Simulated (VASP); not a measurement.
# SnSe2 in VASP: single point with PBE

Aim: the single point of SnSe2 with PBE.

Program: VASP 6.6.1. These are calculated values, not measurements. Logs are shortened: lines on timing, memory, paths and dates and some standing lists are left out, and cuts for length are marked.

## (1) The cell of the first run

The cell holds a slab with vacuum, 3 atoms: a = 3.833 Å, b = 3.833 Å, c = 24.940 Å, α = 90.00°, β = 90.00°, γ = 120.00°.

## (2) Single point, PBE

Input file INCAR:

```
SYSTEM = SnSe2
PREC     = Accurate       ! precision mode
ENCUT    = 400            ! plane-wave cutoff, eV
EDIFF    = 1E-6           ! SCF threshold, eV
ISMEAR   = 0              ! smearing method
SIGMA    = 0.04           ! smearing width, eV
LREAL    = .FALSE.        ! projectors in reciprocal space
LASPH    = .TRUE.         ! aspherical terms in the spheres
NELM     = 120            ! most SCF steps
ALGO     = Normal         ! electronic algorithm
ISIF     = 2              ! what is computed and relaxed
LWAVE    = .FALSE.        ! write WAVECAR
LCHARG   = .FALSE.        ! write CHGCAR
LDIPOL   = .TRUE.       
IDIPOL   = 3            
DIPOL    = 0.5 0.5 0.356
GGA      = PE             ! functional
NBANDS   = 20             ! bands
GGA_COMPAT= .FALSE.      
NELMDL   = -8
```

Input file KPOINTS:

```
Automatic mesh
0
G
  12 12 1
  0 0 0
```

Input file POSCAR:

```
SnSe2
1.0
    3.8333944454      0.0000000000      0.0000000000
   -1.9166972227      3.3198169724      0.0000000000
    0.0000000000      0.0000000000     24.9400000000
Se Sn
2 1
Direct
    0.3333333333      0.6666666667      0.2919230275
    0.6666666667      0.3333333333      0.4207389092
    0.0000000000      0.0000000000      0.3563207230
```

Potentials or basis: VASP PAW PBE potentials, release 64 (Se, Sn_d).

Launch:

```console
cat potpaw_PBE.64/Se/POTCAR potpaw_PBE.64/Sn_d/POTCAR > POTCAR
mpirun -np 1 vasp_std > vasp.out
```

OUTCAR:

```text
SYSTEM = SnSe2
   PREC = Accurate
   ENCUT = 400
   EDIFF = 1E-6
   ISMEAR = 0
   LREAL = .FALSE.
   LASPH = .TRUE.
   NELM = 120
   ISIF = 2
   GGA = PE
   NELMDL = -8

 ion  position               nearest neighbor table
   1  0.333  0.667  0.292-   3 2.73   3 2.73   3 2.73
   2  0.667  0.333  0.421-   3 2.73   3 2.73   3 2.73
   3  0.000  0.000  0.356-   1 2.73   1 2.73   1 2.73   2 2.73   2 2.73   2 2.73

  LATTYP: Found a hexagonal cell.
 ALAT       =     3.8333944454
 C/A-ratio  =     6.5059832363

  Lattice vectors:

 A1 = (   3.8333944454,   0.0000000000,   0.0000000000)
 A2 = (  -1.9166972227,   3.3198169724,   0.0000000000)
 A3 = (   0.0000000000,   0.0000000000,  24.9400000000)

Analysis of symmetry for initial positions (statically):
=====================================================================
 Subroutine PRICEL returns:
 Original cell was already a primitive cell.

 Routine SETGRP: Setting up the symmetry group for a
 hexagonal supercell.

 Subroutine GETGRP returns: Found  6 space group operations
 (whereof  6 operations were pure point group operations)
 out of a pool of 24 trial point group operations.

The static configuration has the point symmetry C_3v.

Analysis of symmetry for dynamics (positions and initial velocities):
=====================================================================
 Subroutine PRICEL returns:
 Original cell was already a primitive cell.

 Routine SETGRP: Setting up the symmetry group for a
 hexagonal supercell.

 Subroutine GETGRP returns: Found  6 space group operations
 (whereof  6 operations were pure point group operations)
 out of a pool of 24 trial point group operations.

The dynamic configuration has the point symmetry C_3v.

 Subroutine INISYM returns: Found  6 space group operations
 (whereof  6 operations are pure point group operations),
 and found     1 'primitive' translations

----------------------------------------------------------------------------------------

                                     Primitive cell

  volume of cell :     317.3906

  direct lattice vectors                    reciprocal lattice vectors
     3.833394445  0.000000000  0.000000000     0.260865406  0.150610713  0.000000000
    -1.916697223  3.319816972  0.000000000     0.000000000  0.301221425  0.000000000
     0.000000000  0.000000000 24.940000000     0.000000000  0.000000000  0.040096231

  length of vectors
     3.833394445  3.833394445 24.940000000     0.301221425  0.301221425  0.040096231

  position of ions in fractional coordinates (direct lattice)
     0.333333333  0.666666667  0.291923027
     0.666666667  0.333333333  0.420738909
     0.000000000  0.000000000  0.356320723

  ion indices of the primitive-cell ions
   primitive index   ion index
                 1           1
                 2           2
                 3           3

----------------------------------------------------------------------------------------

 KPOINTS: Automatic mesh

Automatic generation of k-mesh.
 Grid dimensions read from file:
 generate k-points for:   12   12    1

 Generating k-lattice:

  Cartesian coordinates                     Fractional coordinates (reciprocal lattice)
     0.021738784  0.012550893  0.000000000     0.083333333 -0.000000000  0.000000000
     0.000000000  0.025101785  0.000000000     0.000000000  0.083333333  0.000000000
     0.000000000  0.000000000  0.040096231     0.000000000  0.000000000  1.000000000

  Length of vectors
     0.025101785  0.025101785  0.040096231

  Shift w.r.t. Gamma in fractional coordinates (k-lattice)
     0.000000000  0.000000000  0.000000000

 Subroutine IBZKPT returns following result:
 ===========================================

 Found     19 irreducible k-points:

 Following reciprocal coordinates:
            Coordinates               Weight
  0.000000  0.000000  0.000000      1.000000
  0.083333  0.000000  0.000000      6.000000
  0.166667  0.000000  0.000000      6.000000
  0.250000  0.000000  0.000000      6.000000
  0.333333 -0.000000  0.000000      6.000000
  0.416667  0.000000  0.000000      6.000000
[... 11 lines left out ...]
  0.333333  0.250000  0.000000     12.000000
  0.333333  0.333333  0.000000      2.000000
   k-points           NKPTS =     19   k-points in BZ     NKDIM =     19   number of bands    NBANDS=     20
   number of dos      NEDOS =    301   number of ions     NIONS =      3
   total plane-waves  NPLWV = 131712
   dimension x,y,z NGX =    28 NGY =   28 NGZ =  168
   dimension x,y,z NGXF=    56 NGYF=   56 NGZF=  336
   ions per type =               2   1
   NGX,Y,Z   is equivalent  to a cutoff of  12.14, 12.14, 11.20 a.u.
   NGXF,Y,Z  is equivalent  to a cutoff of  24.29, 24.29, 22.40 a.u.
 SYSTEM =  SnSe2
   PREC   = accura    normal or accurate (medium, high low for compatibility)
   ISTART =      0    job   : 0-new  1-cont  2-samecut
   ICHARG =      2    charge: 1-file 2-atom 10-const
   ISPIN  =      1    spin polarized calculation?
   LNONCOLLINEAR =      F non collinear calculations
   LSORBIT =      F    spin-orbit coupling
   LASPH  =      T    aspherical Exc in radial PAW
   ENCUT  =  400.0 eV  29.40 Ry    5.42 a.u.   6.25  6.25 40.67*2*pi/ulx,y,z
   NELM   =    120;   NELMIN=  2; NELMDL= -8     # of ELM steps
   EDIFF  = 0.1E-05   stopping-criterion for ELM
   LREAL  =      F    real-space projection
   EDIFFG = 0.1E-04   stopping-criterion for IOM
   NSW    =      0    number of steps for IOM
   IBRION =     -1    ionic relax: 0-MD 1-quasi-New 2-CG
   NFREE  =      0    steps in history (QN), initial steepest desc. (CG)
   ISIF   =      2    stress and relaxation
   ISYM   =      2    0-nonsym 1-usesym 2-fastsym
   POTIM  = 0.5000    time-step for ionic-motion
   TEBEG  =    0.0;   TEEND  =   0.0 temperature during run
   PSTRESS=    0.0 pullay stress
   NELECT =      26.0000    total number of electrons
   NUPDOWN=      -1.0000    fix difference up-down
   EMIN   =  10.00;   EMAX   =-10.00  energy-range for DOS
   EFERMI =   0.00;   METHOD = LEGACY
   ISMEAR =     0;   SIGMA  =   0.04  broadening in eV -4-tet -1-fermi 0-gaus
   EFERMI_NEDOS =   21; number of points for ismear=-14 and -15
   IALGO  =     38    algorithm
   IMIX   =      4    mixing-type and parameters
     AMIX     =   0.40;   BMIX     =  1.00
     AMIX_MAG =   1.60;   BMIX_MAG =  1.00
  volume/ion in A,a.u.               =     105.80       713.95
  Fermi-wavevector in a.u.,A,eV,Ry     =   0.710997  1.343590  6.877977  0.505517
  Thomas-Fermi vector in A             =   1.797992
   LORBIT       =      0    0 simple, 1 ext, 2 COOP (PROOUT), +10 PAW based schemes
   GGA     = PE    functional components
   LHFCALC =     F    Hartree Fock is set to
   AEXX    =    0.0000 exact exchange contribution
   IVDW    =     0    specifies the selected vdW correction
   LEPSILON=     F    determine dielectric tensor
   LRPA    =     F    only Hartree local field effects (RPA)
 non-spin polarized calculation
 Gauss-broadening in eV      SIGMA  =   0.04
  energy-cutoff  :      400.00
  volume of cell :      317.39
 maximum number of plane-waves:      5794
 NGX is ok and might be reduce to    28
   NGX = 13   NGY = 13   NGZ = 81

 dipolmoment           0.000000      0.000000     -0.000001 electrons x Angstroem

 number of electron      26.0000009 magnetization

 dipolmoment           0.000000      0.000000      0.000076 electrons x Angstroem

 Free energy of the ion-electron system (eV)
  ---------------------------------------------------
  ext. energy  EPLUGINS =         0.00000000
  ---------------------------------------------------
  free energy    TOTEN  =       -11.85840744 eV

  energy without entropy =      -11.85840744  energy(sigma->0) =      -11.85840744

 E-fermi :  -3.3582     XC(G=0):  -2.7621

 val. band max:       -3.5293458091   @ k =   0.0833   0.0000   0.0000
 cond. band min:      -2.7694486898   @ k =   0.5000   0.0000   0.0000
 fundamental gap:      0.7598971192
 Fermi energy:        -3.3581647685

 k-point     1 :       0.0000    0.0000    0.0000
  band No.  band energies     occupation
      1     -24.6822      2.00000
      2     -24.6822      2.00000
      3     -24.6438      2.00000
      4     -24.6348      2.00000
      5     -24.6348      2.00000
      6     -16.9797      2.00000
[... 12 lines left out ...]
     19       2.0877      0.00000
     20       2.6339      0.00000

 k-point     2 :       0.0833    0.0000    0.0000
  band No.  band energies     occupation
      1     -24.6845      2.00000
      2     -24.6795      2.00000
      3     -24.6420      2.00000
      4     -24.6367      2.00000
      5     -24.6348      2.00000
      6     -16.9143      2.00000
[... 12 lines left out ...]
     19       2.2294      0.00000
     20       2.7520      0.00000

 k-point     3 :       0.1667    0.0000    0.0000
  band No.  band energies     occupation
      1     -24.6916      2.00000
      2     -24.6727      2.00000
      3     -24.6422      2.00000
      4     -24.6361      2.00000
      5     -24.6343      2.00000
      6     -16.7229      2.00000
[... 12 lines left out ...]
     19       2.6199      0.00000
     20       3.0716      0.00000

 k-point     4 :       0.2500    0.0000    0.0000
  band No.  band energies     occupation
      1     -24.7026      2.00000
      2     -24.6651      2.00000
      3     -24.6480      2.00000
      4     -24.6320      2.00000
      5     -24.6284      2.00000
      6     -16.4228      2.00000
[... 12 lines left out ...]
     19       3.1420      0.00000
     20       3.3065      0.00000

 k-point     5 :       0.3333   -0.0000    0.0000
  band No.  band energies     occupation
      1     -24.7144      2.00000
      2     -24.6602      2.00000
      3     -24.6532      2.00000
      4     -24.6268      2.00000
      5     -24.6204      2.00000
      6     -16.0523      2.00000
[... 12 lines left out ...]
     19       3.3598      0.00000
     20       3.7852      0.00000

 k-point     6 :       0.4167    0.0000    0.0000
  band No.  band energies     occupation
      1     -24.7235      2.00000
      2     -24.6584      2.00000
      3     -24.6567      2.00000
      4     -24.6213      2.00000
      5     -24.6144      2.00000
      6     -15.6883      2.00000
[... 12 lines left out ...]
     19       4.0742      0.00000
     20       4.5307      0.00000

 k-point     7 :       0.5000    0.0000    0.0000
  band No.  band energies     occupation
      1     -24.7268      2.00000
      2     -24.6580      2.00000
      3     -24.6580      2.00000
      4     -24.6190      2.00000
      5     -24.6122      2.00000
      6     -15.5012      2.00000
[... 12 lines left out ...]
     19       4.9705      0.00000
     20       5.0389      0.00000
[... 162 lines left out ...]
 k-point    15 :       0.3333    0.1667    0.0000
  band No.  band energies     occupation
      1     -24.7136      2.00000
      2     -24.6688      2.00000
      3     -24.6508      2.00000
      4     -24.6278      2.00000
      5     -24.6134      2.00000
      6     -15.5622      2.00000
[... 12 lines left out ...]
     19       4.3530      0.00000
     20       4.7784      0.00000

 k-point    16 :       0.4167    0.1667    0.0000
  band No.  band energies     occupation
      1     -24.7155      2.00000
      2     -24.6692      2.00000
      3     -24.6514      2.00000
      4     -24.6249      2.00000
      5     -24.6133      2.00000
      6     -15.3844      2.00000
[... 12 lines left out ...]
     19       5.1696      0.00000
     20       5.2187      0.00000

 k-point    17 :       0.2500    0.2500    0.0000
  band No.  band energies     occupation
      1     -24.7072      2.00000
      2     -24.6745      2.00000
      3     -24.6465      2.00000
      4     -24.6329      2.00000
      5     -24.6135      2.00000
      6     -15.5794      2.00000
[... 12 lines left out ...]
     19       3.9598      0.00000
     20       4.4140      0.00000

 k-point    18 :       0.3333    0.2500    0.0000
  band No.  band energies     occupation
      1     -24.7047      2.00000
      2     -24.6798      2.00000
      3     -24.6446      2.00000
      4     -24.6312      2.00000
      5     -24.6140      2.00000
      6     -15.3160      2.00000
[... 12 lines left out ...]
     19       4.9167      0.00000
     20       5.0412      0.00000

 k-point    19 :       0.3333    0.3333    0.0000
  band No.  band energies     occupation
      1     -24.6926      2.00000
      2     -24.6926      2.00000
      3     -24.6372      2.00000
      4     -24.6372      2.00000
      5     -24.6148      2.00000
      6     -15.1437      2.00000
[... 12 lines left out ...]
     19       5.1870      0.00000
     20       5.1877      0.00000

------------------------ aborting loop because EDIFF is reached ----------------------------------------

 vacuum level on the upper side and lower side of the slab       (xc-potential included)        -0.006        -0.007

  FORCE on cell =-STRESS in cart. coord.  units (eV):
  Direction    XX          YY          ZZ          XY          YZ          ZX
  --------------------------------------------------------------------------------------
  -------------------------------------------------------------------------------------
  Total        0.5578644      0.5578644      0.0116463     -0.0000000     -0.0000000      0.0000000
  in kB        2.8160810      2.8160810      0.0587902     -0.0000000     -0.0000000      0.0000000
  external PRESSURE =       1.8969840 kB  Pullay stress =       0.0000000 kB

 VOLUME and BASIS-vectors are now :
 -----------------------------------------------------------------------------
  energy-cutoff  :      400.00
  volume of cell :      317.39
      direct lattice vectors                 reciprocal lattice vectors
     3.833394445  0.000000000  0.000000000     0.260865406  0.150610713  0.000000000
    -1.916697223  3.319816972  0.000000000     0.000000000  0.301221425  0.000000000
     0.000000000  0.000000000 24.940000000     0.000000000  0.000000000  0.040096231

 POSITION                                       TOTAL-FORCE (eV/Angst)
 -----------------------------------------------------------------------------------
     -0.00000      2.21321      7.28056        -0.000000     -0.000000     -0.014472
      1.91670      1.10661     10.49323         0.000000     -0.000000      0.011196
      0.00000      0.00000      8.88664         0.000000      0.000000      0.003276
 -----------------------------------------------------------------------------------
    total drift:                                0.000000      0.000000     -0.001536

  FREE ENERGIE OF THE ION-ELECTRON SYSTEM (eV)
  ---------------------------------------------------
  free  energy   TOTEN  =       -11.8584074361 eV

  energy  without entropy=      -11.8584074360  energy(sigma->0) =      -11.85840744

 vacuum level on the upper side and lower side of the slab         2.436         2.436
```

Wall time 2 min (1 thread of Intel Xeon 8481C, shared host); peak memory 0.37 GiB.

Results:

| Quantity | Value |
| --- | --- |
| Free energy | -11.8584 eV |
| Largest force | 0.014 eV/Å |
| Band gap on the k mesh | 0.76 eV (least direct gap 1.10 eV) |

Forces on the atoms (eV/Å):
```
Se   0.000  0.000 -0.014
Se   0.000  0.000  0.011
Sn   0.000  0.000  0.003
```

Levels at points of the mesh, in eV from the valence-band top:
| k point | band 11 | band 12 | band 13 | band 14 | band 15 | band 16 |
| --- | --- | --- | --- | --- | --- | --- |
| (0.00, 0.00, 0.00) | -0.44 | -0.06 | -0.06 | 1.57 | 3.11 | 4.62 |
| (0.50, 0.00, 0.00) | -2.16 | -0.75 | -0.34 | 0.76 | 4.07 | 5.31 |

Caveat: semilocal functionals underestimate gaps, and a narrow one can read as zero; spin-orbit coupling is left out, which moves the levels of the heavy elements.
